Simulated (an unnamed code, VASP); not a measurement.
# WSeS: VASP beside the unnamed code

File INCAR:

```
SYSTEM = WSeS
  ALGO = Normal
  DIPOL = 0.5 0.5 0.618
  EDIFF = 1E-6
  ENCUT = 400
  GGA = PS
  GGA_COMPAT = .False.
  IDIPOL = 3
  ISIF = 2
  ISMEAR = 0
  IVDW = 12
  LASPH = .True.
  LCHARG = .False.
  LDIPOL = .True.
  LREAL = .False.
  LWAVE = .False.
  NBANDS = 20
  NELM = 120
  NELMDL = -8
  PREC = Accurate
  SIGMA = 0.04
```

Contents of KPOINTS:

```
k-points
0
Gamma
  12 12 1
  0 0 0
```

File POSCAR:

```
WSeS
1.0
    3.1491125346      0.0000000000      0.0000000000
   -1.5745562673      2.7272114543      0.0000000000
    0.0000000000      0.0000000000     24.5200000000
S W Se
1 1 1
Direct
    0.3333333333      0.6666666667      0.5523458572
    0.0000000000      0.0000000000      0.6154650784
    0.3333333333      0.6666666667      0.6858239974
```

Input for the unnamed code:

```yaml
crystal:
  lattice:
    - [3.1491125346, 0.0, 0.0]
    - [-1.5745562673, 2.7272114543, 0.0]
    - [0.0, 0.0, 24.52]
  atoms:
    - { symbol: S, position: [0.3333333333, 0.6666666667, 0.5523458572] }
    - { symbol: W, position: [0.0, 0.0, 0.6154650784] }
    - { symbol: Se, position: [0.3333333333, 0.6666666667, 0.6858239974] }
basis:
  ecutwfc: 420
kpoints:
  mp_grid: { grid: [12, 12, 1] }
hamiltonian:
  xc: pbesol
  dispersion: d3bj
  pseudopotentials: { kind: paw, paw: { folder: soft_1 } }
scf:
  occupations: { method: gaussian, width: 0.04 }
  n_extra_bands: 7
  max_iter: 160
output:
  forces: true
  eigenvalues: true
efield:
  axis: 3
  dipole_correction: true
```

Alike in both runs: task single point; functional PBEsol; dispersion D3(BJ); k mesh 12 × 12 × 1; occupations gaussian, width 0.04 eV; no spin polarisation.

|  | VASP | unnamed code |
| --- | --- | --- |
| version | VASP 6.6.1 | unnamed code |
| potentials or method | VASP PAW PBE potentials, release 64 (S, W_sv, Se), cutoff 400 eV | scalar-relativistic, plane waves, PAW |
| valence electrons in the cell | 26 | 36 |

|  | VASP | unnamed code | unnamed code less VASP |
| --- | --- | --- | --- |
| gap on the k mesh at the Fermi level (eV) | 1.75 | 1.75 | -0.001 |
| least direct gap on the mesh (eV) | 2.09 | 2.09 | +0.001 |
| rms of the force components (eV/Å) | 0.048 | 0.039 | -0.0086 |

VASP's potentials were made for PBE, not for PBEsol, and the unnamed code warns of the same on its side. Atom by atom the forces differ by 0.028 eV/Å (rms over components). VASP's potentials hold 26 valence electrons a cell and the unnamed code's 36, so a difference there can come from the potentials and not from the codes.

Spin-orbit coupling is off throughout.

How long it took:

|  | VASP | unnamed code |
| --- | --- | --- |
| wall time | not given | 8.9 s |
| run on | 1 core | 2 threads |
| processor | Intel Xeon Platinum 8259CL (Skylake/Cascade Lake) | Intel Xeon Platinum 8488C (Sapphire Rapids) |
| launch command | `mpirun -np 1 vasp_std > vasp.out` | `dft run input.yaml --threads 2 --pin off --max-ram 5120MiB --backend cpu --events-out ev --progress --plain --runs-dir out` |

Each time is that of a single run on a shared host, so it is rough. A run may also have computed things that aren't shown. The unnamed code was a development build.
